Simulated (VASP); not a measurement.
# Si (Fd-3m) in VASP: further runs, part 3 of 3

VASP 6.6.1. Earlier steps stand in the parts before.

### Step 6. Single point, HSE06

File POSCAR:

```
Si
1.0
    0.0000000000      2.7221197381      2.7221197381
    2.7221197381      0.0000000000      2.7221197381
    2.7221197381      2.7221197381      0.0000000000
Si
2
Direct
    0.2500000000      0.2500000000      0.2500000000
    0.0000000000      0.0000000000      0.0000000000
```

File INCAR.step1:

```
ALGO = Normal
EDIFF = 1E-5
ENCUT = 400
GGA = PE
GGA_COMPAT = False
ISIF = 2
ISMEAR = 0
LASPH = True
LCHARG = False
LREAL = False
LWAVE = True
NBANDS = 11
NELM = 120
PREC = Accurate
SIGMA = 0.01
```

File INCAR.step2:

```
ALGO = Normal
EDIFF = 1E-6
ENCUT = 400
GGA = PE
GGA_COMPAT = False
HFSCREEN = 0.2079
ISIF = 2
ISMEAR = 0
ISTART = 1
LASPH = True
LCHARG = False
LHFCALC = True
LREAL = False
LWAVE = False
NBANDS = 11
NELM = 120
PREC = Accurate
PRECFOCK = Normal
SIGMA = 0.01
```

File KPOINTS:

```
k-points
0
Gamma
  4 4 4
```

Potentials or basis: VASP PAW PBE potentials, release 64 (Si).

Command:

```
$ cat potpaw_PBE.64/Si/POTCAR > POTCAR
$ cp INCAR.step1 INCAR
$ mpirun -np 1 vasp_std > vasp.out
$ cp INCAR.step2 INCAR
$ mpirun -np 1 vasp_std > vasp.out
```

OUTCAR:

```text
EDIFF = 1E-6
   ENCUT = 400
   GGA = PE
   HFSCREEN = 0.2079
   ISIF = 2
   ISMEAR = 0
   ISTART = 1
   LASPH = True
   LHFCALC = True
   LREAL = False
   NELM = 120
   PREC = Accurate
   PRECFOCK = Normal

 ion  position               nearest neighbor table
   1  0.250  0.250  0.250-   2 2.36   2 2.36   2 2.36   2 2.36
   2  0.000  0.000  0.000-   1 2.36   1 2.36   1 2.36   1 2.36

  LATTYP: Found a face centered cubic cell.
 ALAT       =     5.4442394762

  Lattice vectors:

 A1 = (   0.0000000000,   2.7221197381,   2.7221197381)
 A2 = (   2.7221197381,   0.0000000000,   2.7221197381)
 A3 = (   2.7221197381,   2.7221197381,   0.0000000000)

Analysis of symmetry for initial positions (statically):
=====================================================================
 Subroutine PRICEL returns:
 Original cell was already a primitive cell.

 Routine SETGRP: Setting up the symmetry group for a
 face centered cubic supercell.

 Subroutine GETGRP returns: Found 48 space group operations
 (whereof 24 operations were pure point group operations)
 out of a pool of 48 trial point group operations.
[... 165 lines left out ...]
  band No.  band energies     occupation
      1      -7.7995      2.00000
      2       5.4050      2.00000
      3       5.4050      2.00000
      4       5.4050      2.00000
      5       8.7514      0.00000
      6       8.7514      0.00000
      7       8.7514      0.00000
      8       9.6923      0.00000
      9      14.1994      0.00000
     10      14.1994      0.00000
     11      14.2076      0.00000
[... 85 lines left out ...]
 k-point     8 :      -0.2500    0.5000    0.2500
  band No.  band energies     occupation
      1      -3.0294      2.00000
      2      -3.0294      2.00000
      3       1.2709      2.00000
      4       1.2709      2.00000
      5      10.4696      0.00000
      6      10.4696      0.00000
      7      11.3745      0.00000
      8      11.3745      0.00000
      9      17.2831      0.00000
     10      17.2831      0.00000
     11      19.7765      0.00000

------------------------ aborting loop because EDIFF is reached ----------------------------------------

  FORCE on cell =-STRESS in cart. coord.  units (eV):
  Direction    XX          YY          ZZ          XY          YZ          ZX
  --------------------------------------------------------------------------------------
  -------------------------------------------------------------------------------------
  Total        0.0009121      0.0009121      0.0009121     -0.0000000     -0.0000000     -0.0000000
  in kB        0.0362241      0.0362241      0.0362241     -0.0000000     -0.0000000     -0.0000000
  external PRESSURE =       0.0362241 kB  Pullay stress =       0.0000000 kB

 VOLUME and BASIS-vectors are now :
 -----------------------------------------------------------------------------
  energy-cutoff  :      400.00
  volume of cell :       40.34
      direct lattice vectors                 reciprocal lattice vectors
     0.000000000  2.722119738  2.722119738    -0.183680384  0.183680384  0.183680384
     2.722119738  0.000000000  2.722119738     0.183680384 -0.183680384  0.183680384
     2.722119738  2.722119738  0.000000000     0.183680384  0.183680384 -0.183680384

 POSITION                                       TOTAL-FORCE (eV/Angst)
 -----------------------------------------------------------------------------------
      1.36106      1.36106      1.36106         0.000000      0.000000      0.000000
      0.00000      0.00000      0.00000        -0.000000     -0.000000     -0.000000
 -----------------------------------------------------------------------------------
    total drift:                                0.000000      0.000000      0.000000

  FREE ENERGIE OF THE ION-ELECTRON SYSTEM (eV)
  ---------------------------------------------------
  free  energy   TOTEN  =       -12.3836003498 eV

  energy  without entropy=      -12.3836003498  energy(sigma->0) =      -12.38360035
```

OUTCAR.step1:

```text
EDIFF = 1E-5
   ENCUT = 400
   GGA = PE
   ISIF = 2
   ISMEAR = 0
[... 317 lines left out ...]
 -----------------------------------------------------------------------------------
      1.36106      1.36106      1.36106        -0.000000     -0.000000     -0.000000
      0.00000      0.00000      0.00000         0.000000      0.000000      0.000000
 -----------------------------------------------------------------------------------
    total drift:                                0.000000      0.000000     -0.000000

  FREE ENERGIE OF THE ION-ELECTRON SYSTEM (eV)
  ---------------------------------------------------
  free  energy   TOTEN  =       -10.6608569214 eV

  energy  without entropy=      -10.6608569214  energy(sigma->0) =      -10.66085692
```

OSZICAR.step1:

```text
N       E                     dE             d eps       ncg     rms          rms(c)
DAV:   1     0.509470226453E+01    0.50947E+01   -0.27204E+03   176   0.459E+02
DAV:   2    -0.104348088969E+02   -0.15530E+02   -0.15043E+02   251   0.786E+01
DAV:   3    -0.108561437276E+02   -0.42133E+00   -0.42073E+00   239   0.106E+01
DAV:   4    -0.108588682859E+02   -0.27246E-02   -0.27244E-02   202   0.112E+00
DAV:   5    -0.108588911563E+02   -0.22870E-04   -0.22870E-04   236   0.908E-02    0.492E+00
DAV:   6    -0.107214500204E+02    0.13744E+00   -0.74738E-02   191   0.114E+00    0.301E+00
DAV:   7    -0.106587798506E+02    0.62670E-01   -0.14739E-01   191   0.173E+00    0.193E-01
DAV:   8    -0.106605485978E+02   -0.17687E-02   -0.67064E-03   203   0.440E-01    0.832E-02
DAV:   9    -0.106608243713E+02   -0.27577E-03   -0.25485E-04   210   0.941E-02    0.606E-02
DAV:  10    -0.106608560248E+02   -0.31653E-04   -0.27608E-05   208   0.301E-02    0.637E-03
DAV:  11    -0.106608569214E+02   -0.89659E-06   -0.24362E-06   135   0.822E-03
   1 F= -.10660857E+02 E0= -.10660857E+02  d E =-.173119E-42
```

Wall time 54 s (1 thread of Intel Xeon 8481C, shared host); peak memory 0.24 GiB.

Results:

```
Free energy            : -12.3836 eV
Pressure               : 0.0 GPa
Band gap on the k mesh : 1.34 eV (least direct gap 3.35 eV)
```

Caveat: the k points lie up to 0.50 Å⁻¹ apart; the PAW data sets were made with another functional, which shifts forces and pressure a little.

### Step 7. Summary

| level | k mesh | cutoff (eV) | smearing | grid for exact exchange (PRECFOCK) | share of exact exchange | screening parameter | gap on the mesh (eV) | pressure (GPa) |
| --- | --- | --- | --- | --- | --- | --- | --- | --- |
| r2SCAN | 6 × 6 × 6 | 550 | methfessel-paxton 0.001 eV | - | - | - | 0.93 | -0.2 |
| PBE-based screened hybrid with 50 % exact exchange | 4 × 4 × 4 | 400 | gaussian 0.01 eV | Normal | 0.5 | 0.3 1/Å | 1.68 | -1.3 |
| r2SCAN | 3 × 3 × 3 | 550 | gaussian 0.01 eV | - | - | - | 0.90 | 1.7 |
| r2SCAN | 4 × 4 × 4 | 550 | gaussian 0.01 eV | - | - | - | 0.92 | 0.4 |
| HSE06 | 4 × 4 × 4 | 400 | gaussian 0.01 eV | Normal | 0.25 | 0.2079 1/Å | 1.34 | 0.0 |

Alike in all rows: task single point; potentials or basis VASP PAW PBE potentials, release 64 (Si); no spin polarisation; cell as given.

Caveats: some runs use coarse meshes; the PAW data sets were made with another functional, which shifts forces and pressure a little; an odd mesh through Γ misses points on the zone boundary, where band edges can lie (at least some runs).

Total energies depend on the potentials used, so only differences within one code and one set of settings carry meaning.
